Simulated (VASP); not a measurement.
# Zr2CO2: single point with PBEsol+D4

System: Zr2CO2, a slab with vacuum.

```xyz
5
Lattice="3.1895 0.0000 0.0000 -1.5947 2.7622 0.0000 0.0000 0.0000 26.0000" Properties=species:S:1:pos:R:3 pbc="T T T"
O     0.0000    1.8414   13.7263
O     1.5947    0.9207   18.4320
Zr    1.5947    0.9207   14.6773
Zr    0.0000    1.8414   17.4747
C     0.0000    0.0000   16.0755
```

```json
{
  "Program": "VASP 6.6.1",
  "Task": "single point",
  "Functional": "PBEsol",
  "Dispersion": "D4",
  "Potentials or basis": "VASP PAW PBE potentials, release 64 (O, Zr_sv, C)",
  "Cutoff": "520 eV",
  "k mesh": "12 × 12 × 1",
  "Occupations": "gaussian, width 0.04 eV",
  "Spin": "no spin polarisation"
}
```

```
Largest force              : 0.139 eV/Å
Band gap on the k mesh     : 0.70 eV (least direct gap 1.63 eV)
Dispersion energy per atom : -0.087 eV
```

Forces in eV/Å, atoms in the order of the input:
```
O    0.000  0.000 -0.139
O    0.000  0.000  0.041
Zr   0.000  0.000  0.087
Zr   0.000  0.000 -0.007
C    0.000  0.000  0.018
```

Levels at points of the mesh, in eV from the valence-band top:
| k point | band 18 | band 19 | band 20 | band 21 | band 22 | band 23 |
| --- | --- | --- | --- | --- | --- | --- |
| (0.00, 0.00, 0.00) | -1.43 | 0.00 | 0.00 | 1.96 | 1.96 | 2.23 |
| (0.50, 0.00, 0.00) | -3.05 | -1.51 | -0.93 | 0.70 | 3.03 | 4.45 |

Run time: 4.7 min on 1 thread of Intel Xeon 8481C, with other jobs on the host, peak memory 0.39 GiB.

Caveat: semilocal functionals underestimate gaps, and a narrow one can read as zero; the PAW data sets were made with another functional, which shifts forces and pressure a little.
